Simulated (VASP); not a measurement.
LaB2Rh3:

```xyz
6
Lattice="5.4830 0.0000 0.0000 -2.7415 4.7484 0.0000 0.0000 0.0000 3.1410" Properties=species:S:1:pos:R:3 pbc="T T T"
La    0.0000    0.0000    0.0000
B     0.0000    3.1656    0.0000
B     2.7415    1.5828    0.0000
Rh    2.7415    0.0000    1.5705
Rh    1.3707    2.3742    1.5705
Rh   -1.3707    2.3742    1.5705
```

* Program: VASP 6.6.1
* Task: relaxation of cell and atoms
* Functional: PBEsol
* Potentials or basis: VASP PAW PBE potentials, release 64 (La, B, Rh_pv)
* Cutoff: 600 eV
* k mesh: 7 × 7 × 10
* Occupations: fermi-dirac, width 0.05 eV
* Spin: no spin polarisation

At the start: pressure -4.4 GPa; volume 13.63 Å³/atom.

Problem. Where does the relaxation end?

Solution. Over 7 steps the energy falls by 4.0 meV/atom and the volume is 13.35 Å³/atom (-2.1 %); space group P6/mmm (No. 191, to 0.1 Å) before and after.

Step by step:
```
step  energy change (eV)  largest force (eV/Å)  pressure (GPa)  volume (Å³)
   1              0.0000                0.0000           -4.42        81.78
   2              0.0409                0.0000            8.05        77.40
   3             -0.0242                0.0000           -0.04        80.08
   4             -0.0242                0.0000            0.05        80.05
   5             -0.0242                0.0000           -0.06        80.10
   6             -0.0242                0.0000           -0.07        80.10
   7             -0.0242                0.0000           -0.03        80.09
```

Final structure:
```
La B Rh
1.0
     5.44088    0.00000    0.00000
    -2.72044    4.71194    0.00000
     0.00000    0.00000    3.12403
La B Rh
1 2 3
Direct
  0.00000 0.00000 0.00000
  0.33333 0.66667 0.00000
  0.66667 0.33333 0.00000
  0.50000 0.00000 0.50000
  0.50000 0.50000 0.50000
  0.00000 0.50000 0.50000
```

Caveat: the PAW data sets were made with another functional, which shifts forces and pressure a little.

Run time: the PBEsol cell relaxation behind this (6 atoms in its input) took 9.6 min on one MPI rank of Intel Xeon 6975P-C (Granite Rapids). The command was `mpirun -np 1 vasp_std > vasp.out`. The host was shared with other jobs.
